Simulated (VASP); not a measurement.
Here is a VASP 6.6.1 calculation.

File POSCAR:

```
Au
1.0
    1.3824996368     -2.5037564861      0.0000000000
    1.3824996368      2.5037564861      0.0000000000
    0.0000000000      0.0000000000      4.7932809775
Au
2
Direct
    0.3346720300      0.6653279700      0.2500000000
    0.6653279700      0.3346720300      0.7500000000
```

Contents of INCAR.step1:

```
PREC = Accurate ; ENCUT = 520
EDIFF = 1E-5 ; ISMEAR = -1
SIGMA = 0.05 ; LREAL = F
LASPH = T ; NELM = 80
ALGO = Normal ; ISIF = 2
LWAVE = T ; LCHARG = F
NBANDS = 18 ; GGA = PE
```

INCAR.step2

```
PREC = Accurate ; ENCUT = 520
EDIFF = 1E-7 ; ISMEAR = -1
SIGMA = 0.05 ; LREAL = F
LASPH = T ; NELM = 80
ALGO = Normal ; ISIF = 2
LWAVE = F ; LCHARG = F
GGA = PE ; LHFCALC = T
AEXX = 0.25 ; PRECFOCK = Normal
NBANDS = 18 ; ISTART = 1
```

The input KPOINTS:

```
regular mesh
0
Gamma
  6 6 4
```

Potentials or basis: VASP PAW PBE potentials, release 64 (Au).

Launch:

```sh
$ cat potpaw_PBE.64/Au/POTCAR > POTCAR
$ cp INCAR.step1 INCAR
$ mpirun -np 1 vasp_std > vasp.out
$ cp INCAR.step2 INCAR
$ mpirun -np 1 vasp_std > vasp.out
```

**Question.** Estimate the pressure.

**Answer.** 10.7 GPa.

**Question.** Estimate the band gap on the k mesh.

**Answer.** Zero (bands 11 and 12 overlap by 9.42 eV).

**Question.** What does it give for the largest force?

**Answer.** 0.091 eV/Å.

Forces on the atoms (eV/Å):
```
Au   0.000 -0.091  0.000
Au   0.000  0.091  0.000
```

Caveat: the k points lie up to 0.43 Å⁻¹ apart, too coarse for converged energies and pressures of a metal; the PAW data sets were made with another functional, which shifts forces and pressure a little; spin-orbit coupling is left out, which moves the levels of the heavy elements.

Timing: the PBE0 single point behind this (2 atoms in its input) took 72 min of wall time on one MPI rank of virtual AMD Turin. The host was shared, so the time is rough.
